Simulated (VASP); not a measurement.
Wanted: the native input for a VASP 6.6.1 run.

- Task: single point
- Functional: LDA
- Potentials or basis: VASP PAW LDA potentials, release 64 (Ni)
- Cutoff: 520 eV
- k mesh: 17 × 17 × 9
- Occupations: fermi-dirac, width 0.05 eV
- Spin: collinear spin, ferromagnetic start
- Starting moments: [0.629, 0.629] μB
- Dipole correction: no
- Further INCAR settings: ALGO = Normal; EDIFF = 1e-06; NBANDS = 21

The structure of Ni lies in POSCAR:

```
Ni
1.0
    2.4491995674      0.0000000000      0.0000000000
   -1.2245997837      2.1210690443      0.0000000000
    0.0000000000      0.0000000000      4.0250496962
Ni
2
Direct
    0.3333333333      0.6666666667      0.2500000000
    0.6666666667      0.3333333333      0.7500000000
```

This isn't the form of Ni at room conditions, which is fcc.

The input as run:

INCAR

```
SYSTEM = Ni
ALGO = Normal
EDIFF = 1E-6
ENCUT = 520
GGA = CA
ISIF = 2
ISMEAR = -1
ISPIN = 2
LASPH = .TRUE.
LCHARG = .FALSE.
LMAXMIX = 4
LORBIT = 11
LREAL = .FALSE.
LWAVE = .FALSE.
MAGMOM = 0.629 0.629
NBANDS = 21
NELM = 150
PREC = Accurate
SIGMA = 0.05
```

KPOINTS

```
k-points
0
G
  17 17 9
  0 0 0
```

Potentials or basis: VASP PAW LDA potentials, release 64 (Ni).

Launch:

```bash
$ cat potpaw_LDA.64/Ni/POTCAR > POTCAR
$ mpirun -np 1 vasp_std > vasp.out
```

It gave:

- Pressure: -8.8 GPa
- Net moment: 1.20 μB per cell
- Site moments: Ni +0.60 μB
- Valence electrons inside the program's atomic spheres: Ni 9.39

Caveat: the cell stands under tension.

Wall time 58 s on 1 thread of AMD EPYC 9R45 96-Core Processor (Zen 5), on a shared host, peak memory 0.17 GiB.
